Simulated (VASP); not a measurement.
# Mn (P6_3/mmc) in VASP: notebook

Runs on Mn. Level: PBE. Tasks: single point.

Program: VASP 6.6.1. These are calculated values, not measurements. Logs are shortened: lines on timing, memory, paths and dates and some standing lists are left out, and cuts for length are marked.

## 1. The cell of the first run

The structure is hexagonal, space group P6_3/mmc (No. 194). The conventional cell has a = 2.267 Å, b = 2.267 Å, c = 3.674 Å, α = 90.00°, β = 90.00°, γ = 120.00°. Within 3.0 Å of Mn (site symmetry -6m2) lie 12 Mn at 2.26 to 2.27 Å.

This isn't the form of Mn at room conditions, which is a 58-atom cubic cell.

## 2. Single point, PBE (8.17 Å³/atom)

INCAR reads:

```
ALGO     = Normal         # electronic algorithm
EDIFF    = 1E-7           # SCF threshold, eV
ENCUT    = 520            # plane-wave cutoff, eV
GGA      = PE             # functional
ISIF     = 2              # what is computed and relaxed
ISMEAR   = -1             # smearing method
LASPH    = True           # aspherical terms in the spheres
LCHARG   = False          # write CHGCAR
LREAL    = False          # projectors in reciprocal space
LWAVE    = False          # write WAVECAR
NBANDS   = 20             # bands
NELM     = 60             # most SCF steps
PREC     = Accurate       # precision mode
SIGMA    = 0.05           # smearing width, eV
```

KPOINTS reads:

```
k-points
0
Gamma
  15 15 8
```

POSCAR reads:

```
Mn
1.0
    2.2665267663      0.0000000000      0.0000000000
   -1.1332633832      1.9628697580      0.0000000000
    0.0000000000      0.0000000000      3.6742271552
Mn
2
Direct
    0.6666666667      0.3333333333      0.7500000000
    0.3333333333      0.6666666667      0.2500000000
```

Potentials or basis: VASP PAW PBE potentials, release 64 (Mn_pv).

Started as:

```bash
cat potpaw_PBE.64/Mn_pv/POTCAR > POTCAR
mpirun -np 1 vasp_std > vasp.out
```

OUTCAR:

```text
EDIFF = 1E-7
   ENCUT = 520
   GGA = PE
   ISIF = 2
   ISMEAR = -1
   LASPH = True
   LREAL = False
   NELM = 60
   PREC = Accurate

 ion  position               nearest neighbor table
   1  0.667  0.333  0.750-   2 2.26   2 2.26   2 2.26   2 2.26   2 2.26   2 2.26
   2  0.333  0.667  0.250-   1 2.26   1 2.26   1 2.26   1 2.26   1 2.26   1 2.26

  LATTYP: Found a hexagonal cell.
 ALAT       =     2.2665267663
 C/A-ratio  =     1.6210826229

  Lattice vectors:

 A1 = (   2.2665267663,   0.0000000000,   0.0000000000)
 A2 = (  -1.1332633832,   1.9628697580,   0.0000000000)
 A3 = (   0.0000000000,   0.0000000000,   3.6742271552)

Analysis of symmetry for initial positions (statically):
=====================================================================
 Subroutine PRICEL returns:
 Original cell was already a primitive cell.

 Routine SETGRP: Setting up the symmetry group for a
 hexagonal supercell.

 Subroutine GETGRP returns: Found 24 space group operations
 (whereof 12 operations were pure point group operations)
 out of a pool of 24 trial point group operations.

The static configuration has the point symmetry D_3d.
 The point group associated with its full space group is D_6h.

Analysis of symmetry for dynamics (positions and initial velocities):
=====================================================================
 Subroutine PRICEL returns:
 Original cell was already a primitive cell.

 Routine SETGRP: Setting up the symmetry group for a
 hexagonal supercell.

 Subroutine GETGRP returns: Found 24 space group operations
 (whereof 12 operations were pure point group operations)
 out of a pool of 24 trial point group operations.

The dynamic configuration has the point symmetry D_3d.
 The point group associated with its full space group is D_6h.

 Subroutine INISYM returns: Found 24 space group operations
 (whereof 12 operations are pure point group operations),
 and found     1 'primitive' translations

----------------------------------------------------------------------------------------

                                     Primitive cell

  volume of cell :      16.3463

  direct lattice vectors                    reciprocal lattice vectors
     2.266526766  0.000000000  0.000000000     0.441203702  0.254729076  0.000000000
    -1.133263383  1.962869758  0.000000000     0.000000000  0.509458152  0.000000000
     0.000000000  0.000000000  3.674227155     0.000000000  0.000000000  0.272166079

  length of vectors
     2.266526766  2.266526766  3.674227155     0.509458152  0.509458152  0.272166079

  position of ions in fractional coordinates (direct lattice)
     0.666666667  0.333333333  0.750000000
     0.333333333  0.666666667  0.250000000

  ion indices of the primitive-cell ions
   primitive index   ion index
                 1           1
                 2           2

----------------------------------------------------------------------------------------

 KPOINTS: k-points

Automatic generation of k-mesh.
 Grid dimensions read from file:
 generate k-points for:   15   15    8

 Generating k-lattice:

  Cartesian coordinates                     Fractional coordinates (reciprocal lattice)
     0.029413580  0.016981938  0.000000000     0.066666667  0.000000000  0.000000000
     0.000000000  0.033963877  0.000000000     0.000000000  0.066666667  0.000000000
     0.000000000  0.000000000  0.034020760     0.000000000  0.000000000  0.125000000

  Length of vectors
     0.033963877  0.033963877  0.034020760

  Shift w.r.t. Gamma in fractional coordinates (k-lattice)
     0.000000000  0.000000000  0.000000000

 Subroutine IBZKPT returns following result:
 ===========================================

 Found    135 irreducible k-points:

 Following reciprocal coordinates:
            Coordinates               Weight
  0.000000  0.000000  0.000000      1.000000
  0.066667 -0.000000  0.000000      6.000000
  0.133333 -0.000000  0.000000      6.000000
  0.200000 -0.000000  0.000000      6.000000
  0.266667 -0.000000  0.000000      6.000000
  0.333333 -0.000000  0.000000      6.000000
[... 16 lines left out ...]
  0.333333  0.200000  0.000000     12.000000
  0.400000  0.200000  0.000000      6.000000
 [... further k-points ...]
   k-points           NKPTS =    135   k-points in BZ     NKDIM =    135   number of bands    NBANDS=     20
   number of dos      NEDOS =    301   number of ions     NIONS =      2
   total plane-waves  NPLWV =   9072
   dimension x,y,z NGX =    18 NGY =   18 NGZ =   28
   dimension x,y,z NGXF=    36 NGYF=   36 NGZF=   56
   ions per type =               2
   NGX,Y,Z   is equivalent  to a cutoff of  13.20, 13.20, 12.67 a.u.
   NGXF,Y,Z  is equivalent  to a cutoff of  26.41, 26.41, 25.34 a.u.
 SYSTEM =  unknown system
   PREC   = accura    normal or accurate (medium, high low for compatibility)
   ISTART =      0    job   : 0-new  1-cont  2-samecut
   ICHARG =      2    charge: 1-file 2-atom 10-const
   ISPIN  =      1    spin polarized calculation?
   LNONCOLLINEAR =      F non collinear calculations
   LSORBIT =      F    spin-orbit coupling
   LASPH  =      T    aspherical Exc in radial PAW
   ENCUT  =  520.0 eV  38.22 Ry    6.18 a.u.   4.21  4.21  6.83*2*pi/ulx,y,z
   NELM   =     60;   NELMIN=  2; NELMDL= -5     # of ELM steps
   EDIFF  = 0.1E-06   stopping-criterion for ELM
   LREAL  =      F    real-space projection
   EDIFFG = 0.1E-05   stopping-criterion for IOM
   NSW    =      0    number of steps for IOM
   IBRION =     -1    ionic relax: 0-MD 1-quasi-New 2-CG
   NFREE  =      0    steps in history (QN), initial steepest desc. (CG)
   ISIF   =      2    stress and relaxation
   ISYM   =      2    0-nonsym 1-usesym 2-fastsym
   POTIM  = 0.5000    time-step for ionic-motion
   TEBEG  =    0.0;   TEEND  =   0.0 temperature during run
   PSTRESS=    0.0 pullay stress
   NELECT =      26.0000    total number of electrons
   NUPDOWN=      -1.0000    fix difference up-down
   EMIN   =  10.00;   EMAX   =-10.00  energy-range for DOS
   EFERMI =   0.00;   METHOD = LEGACY
   ISMEAR =    -1;   SIGMA  =   0.05  broadening in eV -4-tet -1-fermi 0-gaus
   EFERMI_NEDOS =   21; number of points for ismear=-14 and -15
   IALGO  =     38    algorithm
   IMIX   =      4    mixing-type and parameters
     AMIX     =   0.40;   BMIX     =  1.00
     AMIX_MAG =   1.60;   BMIX_MAG =  1.00
  volume/ion in A,a.u.               =       8.17        55.15
  Fermi-wavevector in a.u.,A,eV,Ry     =   1.910996  3.611259 49.687207  3.651907
  Thomas-Fermi vector in A             =   2.947704
   LORBIT       =      0    0 simple, 1 ext, 2 COOP (PROOUT), +10 PAW based schemes
   GGA     = PE    functional components
   LHFCALC =     F    Hartree Fock is set to
   AEXX    =    0.0000 exact exchange contribution
   IVDW    =     0    specifies the selected vdW correction
   LEPSILON=     F    determine dielectric tensor
   LRPA    =     F    only Hartree local field effects (RPA)
 non-spin polarized calculation
  energy-cutoff  :      520.00
  volume of cell :       16.35
 maximum number of plane-waves:       458
 NGX is ok and might be reduce to    18
   NGX =  9   NGY =  9   NGZ = 13

 number of electron      25.9999973 magnetization

 Free energy of the ion-electron system (eV)
  ---------------------------------------------------
  ext. energy  EPLUGINS =         0.00000000
  ---------------------------------------------------
  free energy    TOTEN  =       -16.19214063 eV

  energy without entropy =      -16.17624488  energy(sigma->0) =      -16.18419275

 E-fermi :  14.7634     XC(G=0): -15.7537

 val. band max:       14.7552418621   @ k =   0.4000   0.1333   0.2500
 cond. band min:      14.7695451091   @ k =   0.2667   0.0667   0.5000
 fundamental gap:      0.0143032470
 Fermi energy:        14.7634229281

 k-point     1 :       0.0000    0.0000    0.0000
  band No.  band energies     occupation
      1     -34.2257      2.00000
      2     -32.6461      2.00000
      3     -32.6461      2.00000
      4     -32.4164      2.00000
      5     -32.4164      2.00000
      6     -32.4012      2.00000
[... 12 lines left out ...]
     19      27.7213      0.00000
     20      37.3804      0.00000

 k-point     2 :       0.0667   -0.0000    0.0000
  band No.  band energies     occupation
      1     -34.1993      2.00000
      2     -32.7056      2.00000
      3     -32.6649      2.00000
      4     -32.4781      2.00000
      5     -32.4241      2.00000
      6     -32.4104      2.00000
[... 12 lines left out ...]
     19      27.7030      0.00000
     20      37.3930      0.00000

 k-point     3 :       0.1333   -0.0000    0.0000
  band No.  band energies     occupation
      1     -34.1224      2.00000
      2     -32.8744      2.00000
      3     -32.7166      2.00000
      4     -32.6492      2.00000
      5     -32.4474      2.00000
      6     -32.4386      2.00000
[... 12 lines left out ...]
     19      27.6544      0.00000
     20      36.9264      0.00000

 k-point     4 :       0.2000   -0.0000    0.0000
  band No.  band energies     occupation
      1     -34.0022      2.00000
      2     -33.1242      2.00000
      3     -32.8929      2.00000
      4     -32.7899      2.00000
      5     -32.4866      2.00000
      6     -32.4839      2.00000
[... 12 lines left out ...]
     19      27.5847      0.00000
     20      35.0965      0.00000

 k-point     5 :       0.2667   -0.0000    0.0000
  band No.  band energies     occupation
      1     -33.8504      2.00000
      2     -33.4117      2.00000
      3     -33.1617      2.00000
      4     -32.8711      2.00000
      5     -32.5550      2.00000
      6     -32.5281      2.00000
[... 12 lines left out ...]
     19      27.4504      0.00000
     20      32.6143      0.00000
[... 353 lines left out ...]
      6     -32.6648      2.00000
[... 12 lines left out ...]
     19      27.7554      0.00000
     20      30.9921      0.00000

 k-point    22 :       0.2667    0.2000    0.0000
  band No.  band energies     occupation
      1     -33.7206      2.00000
      2     -33.5670      2.00000
      3     -33.4846      2.00000
      4     -33.1218      2.00000
      5     -32.8476      2.00000
      6     -32.7614      2.00000
[... 12 lines left out ...]
     19      28.3557      0.00000
     20      29.4288      0.00000

 k-point    23 :       0.3333    0.2000    0.0000
  band No.  band energies     occupation
      1     -33.8382      2.00000
      2     -33.5823      2.00000
      3     -33.3439      2.00000
      4     -33.2456      2.00000
      5     -32.9118      2.00000
      6     -32.8617      2.00000
[... 12 lines left out ...]
     19      29.0993      0.00000
     20      30.1678      0.00000

 k-point    24 :       0.4000    0.2000    0.0000
  band No.  band energies     occupation
      1     -33.8791      2.00000
      2     -33.5770      2.00000
      3     -33.3009      2.00000
      4     -33.2758      2.00000
      5     -32.9339      2.00000
      6     -32.9153      2.00000
[... 12 lines left out ...]
     19      28.9740      0.00000
     20      31.3654      0.00000

 [... further k-points ...]

------------------------ aborting loop because EDIFF is reached ----------------------------------------

  FORCE on cell =-STRESS in cart. coord.  units (eV):
  Direction    XX          YY          ZZ          XY          YZ          ZX
  --------------------------------------------------------------------------------------
  -------------------------------------------------------------------------------------
  Total       14.0928709     14.0928709     13.7712527     -0.0000000      0.0000000      0.0000000
  in kB     1381.3117812   1381.3117812   1349.7884003     -0.0000000      0.0000000      0.0000000
  external PRESSURE =    1370.8039876 kB  Pullay stress =       0.0000000 kB

 VOLUME and BASIS-vectors are now :
 -----------------------------------------------------------------------------
  energy-cutoff  :      520.00
  volume of cell :       16.35
      direct lattice vectors                 reciprocal lattice vectors
     2.266526766  0.000000000  0.000000000     0.441203702  0.254729076  0.000000000
    -1.133263383  1.962869758  0.000000000     0.000000000  0.509458152  0.000000000
     0.000000000  0.000000000  3.674227155     0.000000000  0.000000000  0.272166079

 POSITION                                       TOTAL-FORCE (eV/Angst)
 -----------------------------------------------------------------------------------
      1.13326      0.65429      2.75567        -0.000000      0.000000      0.000000
     -0.00000      1.30858      0.91856         0.000000     -0.000000      0.000000
 -----------------------------------------------------------------------------------
    total drift:                               -0.000000      0.000000     -0.000000

  FREE ENERGIE OF THE ION-ELECTRON SYSTEM (eV)
  ---------------------------------------------------
  free  energy   TOTEN  =       -16.1921406282 eV

  energy  without entropy=      -16.1762448772  energy(sigma->0) =      -16.18419275
```

Run time: 49 s. Hardware: 1 thread of Intel Xeon 8259CL, shared host; peak memory 0.15 GiB.

Results:

| Property | Result |
| --- | --- |
| Free energy | -16.1921 eV |
| Pressure | 137.1 GPa |
| Band gap on the k mesh | zero (bands 13 and 14 overlap by 3.10 eV) |

Caveat: the cell stands under pressure; the run has no spin polarisation. Spin polarisation is off, so any magnetic state and its effect on volume and gap are missing.

## 3. Single point, PBE (12.04 Å³/atom)

This run uses another cell than the first one, of 12.04 Å³/atom.

INCAR reads:

```
SYSTEM = Mn
PREC = Accurate
ENCUT = 520
EDIFF = 1E-6
ISMEAR = -1
SIGMA = 0.05
LREAL = .FALSE.
LASPH = .TRUE.
NELM = 80
ALGO = Normal
ISIF = 2
LWAVE = .FALSE.
LCHARG = .FALSE.
GGA = PE
NBANDS = 20
```

KPOINTS reads:

```
regular mesh
0
G
  15 15 8
  0 0 0
```

POSCAR reads:

```
Mn
1.0
    2.5792632029      0.0000000000      0.0000000000
   -1.2896316014      2.2337074568      0.0000000000
    0.0000000000      0.0000000000      4.1811987581
Mn
2
Direct
    0.6666666667      0.3333333333      0.7500000000
    0.3333333333      0.6666666667      0.2500000000
```

Potentials or basis: VASP PAW PBE potentials, release 64 (Mn_pv).

Started as:

```bash
cat potpaw_PBE.64/Mn_pv/POTCAR > POTCAR
mpirun -np 1 vasp_std > vasp.out
```

Run time: 69 s. Hardware: 1 thread of Intel Xeon 8259CL, shared host; peak memory 0.17 GiB.

The run converged. Its results:

```
Free energy            : -17.6640 eV
Pressure               : -25.4 GPa
Band gap on the k mesh : zero (bands 13 and 14 overlap by 1.59 eV)
```

Stress tensor (GPa, compression positive):
```
-25.28   0.00   0.00
  0.00 -25.28   0.00
  0.00   0.00 -25.71
```

Levels at points of the mesh, in eV from the Fermi level:
```csv
k point,band 9,band 10,band 11,band 12,band 13,band 14,band 15,band 16,band 17,band 18
"(0.00, 0.00, 0.00)",-0.82,-0.78,-0.78,-0.39,-0.39,0.06,0.06,0.60,1.37,1.37
"(0.00, 0.00, 0.50)",-1.32,-1.32,-0.85,-0.85,-0.85,-0.85,1.01,1.01,1.01,1.01
```

Caveat: the cell stands under tension; the run has no spin polarisation.
